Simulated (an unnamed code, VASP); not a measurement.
## Two plane-wave programs on W

```xyz
1
Lattice="1.4798 0.8544 2.1204 -1.4798 0.8544 2.1204 0.0000 -1.7088 2.1204" Properties=species:S:1:pos:R:3 pbc="T T T"
W     0.0000    0.0000    0.0000
```

Alike in both runs: functional PBEsol; k mesh 9 × 9 × 9; occupations gaussian, width 0.1 eV; no spin polarisation.

The unnamed code relaxed the structure, and its values are those at the end. VASP's run is a single point on that final structure, the one shown.

|  | VASP | unnamed code |
| --- | --- | --- |
| version | VASP 6.6.1 | unnamed code |
| potentials or method | VASP PAW PBE potentials, release 64 (W_sv), cutoff 500 eV | scalar-relativistic, plane waves, PAW |
| valence electrons in the cell | 14 | 14 |

```csv
,VASP,unnamed code,unnamed code less VASP
gap on the k mesh at the Fermi level (eV),none,none,-
pressure (GPa),0.5,-0.1,-0.60
```

VASP's potentials were made for PBE, not for PBEsol. A gap of «none» marks a metal or a gap that the smearing closes.

Spin-orbit coupling is off throughout.
